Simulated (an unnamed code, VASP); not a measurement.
Ti2O in VASP and in the unnamed code

Contents of POSCAR:

```
Ti2O
1.0
    2.9432780955      0.0201131738     -0.0466091727
   -1.4542205283      2.5333845928      0.0388784197
   -0.0752446324      0.0290314697      4.7072549871
Ti O
2 1
Direct
    0.6755482196      0.3348340732      0.2828520726
    0.3249469338      0.6615028209      0.7101950052
    0.0014606901     -0.0158981989     -0.0027680215
```

The input INCAR.step1:

```
SYSTEM = Ti2O
PREC = Accurate ; ENCUT = 660
ISMEAR = 0 ; SIGMA = 0.1
LREAL = .FALSE. ; LASPH = .TRUE.
NELM = 120 ; NBANDS = 22
GGA = PE ; ALGO = Normal
EDIFF = 1E-5 ; LWAVE = .TRUE.
LCHARG = .FALSE. ; GGA_COMPAT = .FALSE.
```

The input INCAR.step2:

```
SYSTEM = Ti2O
PREC = Accurate ; ENCUT = 660
EDIFF = 1E-6 ; ISMEAR = 0
SIGMA = 0.1 ; LREAL = .FALSE.
LASPH = .TRUE. ; NELM = 120
ALGO = Normal ; ISIF = 2
LWAVE = .FALSE. ; LCHARG = .FALSE.
METAGGA = R2SCAN ; LMIXTAU = .TRUE.
NBANDS = 22 ; ISTART = 1
GGA_COMPAT = .FALSE.
```

The input KPOINTS:

```
regular mesh
0
G
  12 12 6
  0 0 0
```

Input for the unnamed code:

```yaml
crystal:
  lattice:
    - [2.9432780955, 0.0201131738, -0.0466091727]
    - [-1.4542205283, 2.5333845928, 0.0388784197]
    - [-0.0752446324, 0.0290314697, 4.7072549871]
  atoms:
    - { symbol: Ti, position: [0.6755482196, 0.3348340732, 0.2828520726] }
    - { symbol: Ti, position: [0.3249469338, 0.6615028209, 0.7101950052] }
    - { symbol: O, position: [0.0014606901, -0.0158981989, -0.0027680215] }
basis:
  ecutwfc: 600
kpoints:
  mp_grid: { grid: [12, 12, 6] }
hamiltonian:
  xc: r2scan
scf:
  occupations: { method: gaussian, width: 0.1 }
output:
  forces: true
  stress: true
  eigenvalues: true
```

Change from the starting cell: ecut displaced: 600 eV.

Alike in both runs: task single point; functional r2SCAN; k mesh 12 × 12 × 6; occupations gaussian, width 0.1 eV; no spin polarisation.

|  | VASP | unnamed code |
| --- | --- | --- |
| version | VASP 6.6.1 | unnamed code |
| potentials or method | VASP PAW PBE potentials, release 64 (Ti_sv, O) | scalar-relativistic, plane waves, PAW |
| plane-wave cutoff (eV) | 660 | 600 |
| valence electrons in the cell | 30 | 30 |

|  | VASP | unnamed code | unnamed code less VASP |
| --- | --- | --- | --- |
| gap on the k mesh at the Fermi level (eV) | none | none | - |
| pressure (GPa) | 7.7 | 6.8 | -0.87 |
| traceless stress, the component that is largest in VASP (GPa) | 9.31 | 9.24 | -0.069 |
| rms of the force components (eV/Å) | 0.950 | 0.960 | +0.0097 |

VASP's potentials were made for PBE, not for r2SCAN. Atom by atom the forces differ by 0.012 eV/Å (rms over components). A gap of «none» marks a metal or a gap that the smearing closes.

How long it took:

|  | VASP | unnamed code |
| --- | --- | --- |
| wall time | not given | 154 s |
| run on | 1 core | 1 thread |
| processor | Intel Xeon 6975P-C (Granite Rapids) | Intel Xeon at 2.5 GHz (Skylake/Cascade Lake) |
| launch command | `mpirun -np 1 vasp_std > vasp.out` | `dft run input.yaml --threads 1 --pin off --max-ram 2560MiB --backend cpu --events-out ev --progress --plain --runs-dir out` |

Each run was timed once on a shared host, so it is rough. A run may also have computed things that aren't shown. The unnamed code was a development build. These times show the scale of the cost.
